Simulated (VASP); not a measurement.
# Be2Sb (P2_1/m) in VASP: single point with PBE

Aim: the single point of Be2Sb with PBE.

Program: VASP 6.6.1. These are calculated values, not measurements. Logs are shortened: lines on timing, memory, paths and dates and some standing lists are left out, and cuts for length are marked.

### 1 The cell of the first run

Symmetry: P2_1/m, No. 11, monoclinic system. The conventional cell has a = 3.693 Å, b = 3.665 Å, c = 6.620 Å, α = 90.00°, β = 91.61°, γ = 90.00°. Within 3.0 Å of Be (site symmetry m) lie 3 Be at 2.11 to 2.25 Å and 5 Sb at 2.54 to 2.90 Å. Be (site symmetry m) has 3 Be at 2.11 to 2.25 Å and 5 Sb at 2.60 to 2.85 Å within 2.9 Å. Within 3.4 Å of Sb (site symmetry m) lie 12 Be at 2.54 to 3.39 Å.

### 2 Single point, PBE

Contents of INCAR:

```
SYSTEM = Be2Sb
PREC = Accurate ; ENCUT = 600
EDIFF = 1E-6 ; ISMEAR = 0
SIGMA = 0.1 ; LREAL = .FALSE.
LASPH = .TRUE. ; NELM = 120
ALGO = Normal ; ISIF = 2
LWAVE = .FALSE. ; LCHARG = .FALSE.
GGA = PE ; NBANDS = 18
GGA_COMPAT = .FALSE.
```

Contents of KPOINTS:

```
regular mesh
0
G
  6 6 4
  0 0 0
```

Contents of POSCAR:

```
Be2Sb
1.0
    3.6929251035      0.0000000000      0.0000000000
    0.0000000000      3.6646743244      0.0000000000
   -0.1860983069      0.0000000000      6.6172102233
Be Sb
4 2
Direct
    0.0703594318      0.7500000000      0.4111878277
    0.9335212600      0.2500000000      0.9082653902
    0.9296405682      0.2500000000      0.5888121723
    0.0664787400      0.7500000000      0.0917346098
    0.5962254763      0.2500000000      0.2477764788
    0.4037745237      0.7500000000      0.7522235212
```

Potentials or basis: VASP PAW PBE potentials, release 64 (Be, Sb).

Command:

```bash
$ cat potpaw_PBE.64/Be/POTCAR potpaw_PBE.64/Sb/POTCAR > POTCAR
$ mpirun -np 1 vasp_std > vasp.out
```

OUTCAR:

```text
SYSTEM = Be2Sb
   PREC = Accurate
   ENCUT = 600
   EDIFF = 1E-6
   ISMEAR = 0
   LREAL = .FALSE.
   LASPH = .TRUE.
   NELM = 120
   ISIF = 2
   GGA = PE

 ion  position               nearest neighbor table
   1  0.070  0.750  0.411-   4 2.11   3 2.25   3 2.25   6 2.54   5 2.74   5 2.74   5 2.90   5 2.90

   2  0.934  0.250  0.908-   3 2.11   4 2.25   4 2.25   5 2.60   6 2.75   6 2.75   6 2.85   6 2.85

   3  0.930  0.250  0.589-   2 2.11   1 2.25   1 2.25   5 2.54   6 2.74   6 2.74   6 2.90   6 2.90

   4  0.066  0.750  0.092-   1 2.11   2 2.25   2 2.25   6 2.60   5 2.75   5 2.75   5 2.85   5 2.85

   5  0.596  0.250  0.248-   3 2.54   2 2.60   1 2.74   1 2.74   4 2.75   4 2.75   4 2.85   4 2.85
                             1 2.90   1 2.90
   6  0.404  0.750  0.752-   1 2.54   4 2.60   3 2.74   3 2.74   2 2.75   2 2.75   2 2.85   2 2.85
                             3 2.90   3 2.90

  LATTYP: Found a simple monoclinic cell.
 ALAT       =     3.6929251035
 B/A-ratio  =     0.9923500265
 C/A-ratio  =     1.7925699485
 COS(beta)  =    -0.0281122632

  Lattice vectors:

 A1 = (   3.6929251035,   0.0000000000,   0.0000000000)
 A2 = (   0.0000000000,   3.6646743244,   0.0000000000)
 A3 = (  -0.1860983069,   0.0000000000,   6.6172102233)

Analysis of symmetry for initial positions (statically):
=====================================================================
 Subroutine PRICEL returns:
 Original cell was already a primitive cell.

 Routine SETGRP: Setting up the symmetry group for a
 simple monoclinic supercell.

 Subroutine GETGRP returns: Found  4 space group operations
 (whereof  2 operations were pure point group operations)
 out of a pool of  4 trial point group operations.

The static configuration has the point symmetry S_2 .
 The point group associated with its full space group is C_2h.

Analysis of symmetry for dynamics (positions and initial velocities):
=====================================================================
 Subroutine PRICEL returns:
 Original cell was already a primitive cell.

 Routine SETGRP: Setting up the symmetry group for a
 simple monoclinic supercell.

 Subroutine GETGRP returns: Found  4 space group operations
 (whereof  2 operations were pure point group operations)
 out of a pool of  4 trial point group operations.

The dynamic configuration has the point symmetry S_2 .
 The point group associated with its full space group is C_2h.

 Subroutine INISYM returns: Found  4 space group operations
 (whereof  2 operations are pure point group operations),
 and found     1 'primitive' translations

----------------------------------------------------------------------------------------

                                     Primitive cell

  volume of cell :      89.5531

  direct lattice vectors                    reciprocal lattice vectors
     3.692925103  0.000000000  0.000000000     0.270788053  0.000000000  0.007615475
     0.000000000  3.664674324  0.000000000     0.000000000  0.272875544  0.000000000
    -0.186098307  0.000000000  6.617210223     0.000000000  0.000000000  0.151121087

  length of vectors
     3.692925103  3.664674324  6.619826563     0.270895119  0.272875544  0.151121087

  position of ions in fractional coordinates (direct lattice)
     0.070359432  0.750000000  0.411187828
     0.933521260  0.250000000  0.908265390
     0.929640568  0.250000000  0.588812172
     0.066478740  0.750000000  0.091734610
     0.596225476  0.250000000  0.247776479
     0.403774524  0.750000000  0.752223521

  ion indices of the primitive-cell ions
   primitive index   ion index
                 1           1
                 2           2
                 3           3
                 4           4
                 5           5
                 6           6

----------------------------------------------------------------------------------------

 KPOINTS: regular mesh

Automatic generation of k-mesh.
 Grid dimensions read from file:
 generate k-points for:    6    6    4

 Generating k-lattice:

  Cartesian coordinates                     Fractional coordinates (reciprocal lattice)
     0.045131342  0.000000000  0.001269246     0.166666667  0.000000000  0.000000000
     0.000000000  0.045479257  0.000000000     0.000000000  0.166666667  0.000000000
     0.000000000  0.000000000  0.037780272     0.000000000  0.000000000  0.250000000

  Length of vectors
     0.045149186  0.045479257  0.037780272

  Shift w.r.t. Gamma in fractional coordinates (k-lattice)
     0.000000000  0.000000000  0.000000000

 Subroutine IBZKPT returns following result:
 ===========================================

 Found     56 irreducible k-points:

 Following reciprocal coordinates:
            Coordinates               Weight
  0.000000  0.000000  0.000000      1.000000
  0.166667  0.000000 -0.000000      2.000000
  0.333333  0.000000  0.000000      2.000000
  0.500000  0.000000  0.000000      1.000000
  0.000000  0.166667  0.000000      2.000000
  0.166667  0.166667 -0.000000      4.000000
[... 16 lines left out ...]
  0.000000  0.166667  0.250000      4.000000
  0.166667  0.166667  0.250000      4.000000
 [... further k-points ...]
   k-points           NKPTS =     56   k-points in BZ     NKDIM =     56   number of bands    NBANDS=     18
   number of dos      NEDOS =    301   number of ions     NIONS =      6
   total plane-waves  NPLWV =  48600
   dimension x,y,z NGX =    30 NGY =   30 NGZ =   54
   dimension x,y,z NGXF=    60 NGYF=   60 NGZF=  108
   ions per type =               4   2
   NGX,Y,Z   is equivalent  to a cutoff of  13.51, 13.61, 13.56 a.u.
   NGXF,Y,Z  is equivalent  to a cutoff of  27.01, 27.22, 27.12 a.u.
 SYSTEM =  Be2Sb
   PREC   = accura    normal or accurate (medium, high low for compatibility)
   ISTART =      0    job   : 0-new  1-cont  2-samecut
   ICHARG =      2    charge: 1-file 2-atom 10-const
   ISPIN  =      1    spin polarized calculation?
   LNONCOLLINEAR =      F non collinear calculations
   LSORBIT =      F    spin-orbit coupling
   LASPH  =      T    aspherical Exc in radial PAW
   ENCUT  =  600.0 eV  44.10 Ry    6.64 a.u.   7.38  7.32 13.22*2*pi/ulx,y,z
   NELM   =    120;   NELMIN=  2; NELMDL= -5     # of ELM steps
   EDIFF  = 0.1E-05   stopping-criterion for ELM
   LREAL  =      F    real-space projection
   EDIFFG = 0.1E-04   stopping-criterion for IOM
   NSW    =      0    number of steps for IOM
   IBRION =     -1    ionic relax: 0-MD 1-quasi-New 2-CG
   NFREE  =      0    steps in history (QN), initial steepest desc. (CG)
   ISIF   =      2    stress and relaxation
   ISYM   =      2    0-nonsym 1-usesym 2-fastsym
   POTIM  = 0.5000    time-step for ionic-motion
   TEBEG  =    0.0;   TEEND  =   0.0 temperature during run
   PSTRESS=    0.0 pullay stress
   NELECT =      18.0000    total number of electrons
   NUPDOWN=      -1.0000    fix difference up-down
   EMIN   =  10.00;   EMAX   =-10.00  energy-range for DOS
   EFERMI =   0.00;   METHOD = LEGACY
   ISMEAR =     0;   SIGMA  =   0.10  broadening in eV -4-tet -1-fermi 0-gaus
   EFERMI_NEDOS =   21; number of points for ismear=-14 and -15
   IALGO  =     38    algorithm
   IMIX   =      4    mixing-type and parameters
     AMIX     =   0.40;   BMIX     =  1.00
     AMIX_MAG =   1.60;   BMIX_MAG =  1.00
  volume/ion in A,a.u.               =      14.93       100.72
  Fermi-wavevector in a.u.,A,eV,Ry     =   0.958971  1.812192 12.512258  0.919625
  Thomas-Fermi vector in A             =   2.088125
   LORBIT       =      0    0 simple, 1 ext, 2 COOP (PROOUT), +10 PAW based schemes
   GGA     = PE    functional components
   LHFCALC =     F    Hartree Fock is set to
   AEXX    =    0.0000 exact exchange contribution
   IVDW    =     0    specifies the selected vdW correction
   LEPSILON=     F    determine dielectric tensor
   LRPA    =     F    only Hartree local field effects (RPA)
 non-spin polarized calculation
 Gauss-broadening in eV      SIGMA  =   0.10
  energy-cutoff  :      600.00
  volume of cell :       89.55
 maximum number of plane-waves:      3021
 NGX is ok and might be reduce to    30

 number of electron      17.9999999 magnetization

 Free energy of the ion-electron system (eV)
  ---------------------------------------------------
  ext. energy  EPLUGINS =         0.00000000
  ---------------------------------------------------
  free energy    TOTEN  =       -20.24576918 eV

  energy without entropy =      -20.23813511  energy(sigma->0) =      -20.24195214

 E-fermi :   7.8321     XC(G=0): -10.2370

 val. band max:        7.8225726016   @ k =   0.0000   0.0000   0.2500
 cond. band min:       7.8731283336   @ k =   0.1667   0.1667  -0.0000
 fundamental gap:      0.0505557320
 Fermi energy:         7.8321282069

 k-point     1 :       0.0000    0.0000    0.0000
  band No.  band energies     occupation
      1      -4.8397      2.00000
      2      -2.9661      2.00000
      3       0.2852      2.00000
      4       4.9990      2.00000
      5       5.4084      2.00000
      6       6.2647      2.00000
[... 10 lines left out ...]
     17      13.4264      0.00000
     18      14.1984      0.00000

 k-point     2 :       0.1667    0.0000   -0.0000
  band No.  band energies     occupation
      1      -4.5812      2.00000
      2      -2.7283      2.00000
      3       0.5614      2.00000
      4       3.1770      2.00000
      5       5.1126      2.00000
      6       5.3147      2.00000
[... 10 lines left out ...]
     17      13.6283      0.00000
     18      13.9506      0.00000

 k-point     3 :       0.3333    0.0000    0.0000
  band No.  band energies     occupation
      1      -3.8652      2.00000
      2      -2.1692      2.00000
      3       1.0307      2.00000
      4       1.3717      2.00000
      5       2.7545      2.00000
      6       4.5933      2.00000
[... 412 lines left out ...]
 k-point    23 :       0.0000    0.1667    0.2500
  band No.  band energies     occupation
      1      -4.4000      2.00000
      2      -3.2002      2.00000
      3       1.3199      2.00000
      4       3.5034      2.00000
      5       4.5004      2.00000
      6       5.4365      2.00000
[... 10 lines left out ...]
     17      13.0922      0.00000
     18      13.8455      0.00000

 k-point    24 :       0.1667    0.1667    0.2500
  band No.  band energies     occupation
      1      -4.1291      2.00000
      2      -2.9748      2.00000
      3       1.6169      2.00000
      4       3.5564      2.00000
      5       3.8210      2.00000
      6       4.5229      2.00000
[... 10 lines left out ...]
     17      13.2642      0.00000
     18      14.0489      0.00000

 [... further k-points ...]

------------------------ aborting loop because EDIFF is reached ----------------------------------------

  FORCE on cell =-STRESS in cart. coord.  units (eV):
  Direction    XX          YY          ZZ          XY          YZ          ZX
  --------------------------------------------------------------------------------------
  -------------------------------------------------------------------------------------
  Total        0.0604722     -0.0358444      0.1990687      0.0000000      0.0000000      0.0070638
  in kB        1.0818966     -0.6412856      3.5614986      0.0000000      0.0000000      0.1263778
  external PRESSURE =       1.3340365 kB  Pullay stress =       0.0000000 kB

 VOLUME and BASIS-vectors are now :
 -----------------------------------------------------------------------------
  energy-cutoff  :      600.00
  volume of cell :       89.55
      direct lattice vectors                 reciprocal lattice vectors
     3.692925103  0.000000000  0.000000000     0.270788053  0.000000000  0.007615475
     0.000000000  3.664674324  0.000000000     0.000000000  0.272875544  0.000000000
    -0.186098307  0.000000000  6.617210223     0.000000000  0.000000000  0.151121087

 POSITION                                       TOTAL-FORCE (eV/Angst)
 -----------------------------------------------------------------------------------
      0.18331      2.74851      2.72092        -0.009686      0.000000      0.009090
      3.27840      0.91617      6.01018        -0.004362      0.000000      0.023216
      3.32352      0.91617      3.89629         0.009686      0.000000     -0.009090
      0.22843      2.74851      0.60703         0.004362      0.000000     -0.023216
      2.15571      0.91617      1.63959        -0.025274     -0.000000     -0.009460
      1.35112      2.74851      4.97762         0.025274      0.000000      0.009460
 -----------------------------------------------------------------------------------
    total drift:                               -0.000000      0.000000      0.000000

  FREE ENERGIE OF THE ION-ELECTRON SYSTEM (eV)
  ---------------------------------------------------
  free  energy   TOTEN  =       -20.2457691814 eV

  energy  without entropy=      -20.2381351083  energy(sigma->0) =      -20.24195214
```

Run time: 1.8 min. Hardware: 1 thread of Intel Xeon (Emerald Rapids), shared host; peak memory 0.27 GiB.

What came out:

```yaml
Free_energy: -20.2458 eV
Pressure: 0.1 GPa
Largest_force: 0.027 eV/Å
Band_gap_on_the_k_mesh: zero (bands 9 and 10 overlap by 4.62 eV)
```

Forces in eV/Å, atoms in the order of the input:
```
Be  -0.010  0.000  0.009
Be  -0.004  0.000  0.023
Be   0.010  0.000 -0.009
Be   0.004  0.000 -0.023
Sb  -0.025  0.000 -0.009
Sb   0.025  0.000  0.009
```

Levels at points of the mesh, in eV from the Fermi level:
| k point | band 5 | band 6 | band 7 | band 8 | band 9 | band 10 | band 11 | band 12 |
| --- | --- | --- | --- | --- | --- | --- | --- | --- |
| (0.00, 0.00, 0.00) | -2.42 | -1.57 | -0.86 | -0.13 | 0.05 | 0.12 | 1.03 | 1.19 |
| (0.50, 0.00, 0.00) | -5.45 | -4.68 | -0.51 | 0.43 | 0.91 | 1.87 | 2.30 | 2.45 |
| (0.00, 0.50, 0.00) | -5.23 | -5.23 | 0.27 | 0.27 | 0.67 | 0.67 | 2.94 | 2.94 |
| (0.50, 0.50, 0.00) | -4.25 | -4.25 | -3.27 | -3.27 | -3.14 | -3.14 | -1.94 | -1.94 |
| (0.00, 0.00, 0.50) | -2.06 | -1.99 | -1.96 | -1.78 | -0.27 | -0.15 | 2.06 | 2.10 |
| (0.50, 0.00, 0.50) | -3.25 | -2.87 | -1.32 | -0.82 | 0.05 | 0.21 | 1.46 | 1.56 |
| (0.00, 0.50, 0.50) | -3.49 | -3.49 | -0.50 | -0.50 | 0.59 | 0.59 | 1.35 | 1.35 |
| (0.50, 0.50, 0.50) | -5.51 | -5.51 | -4.28 | -4.28 | -1.45 | -1.45 | 0.68 | 0.68 |

Caveat: spin-orbit coupling is left out, which moves the levels of the heavy elements.

The gap in the log of VASP goes by the Fermi energy; the results here count the filled bands.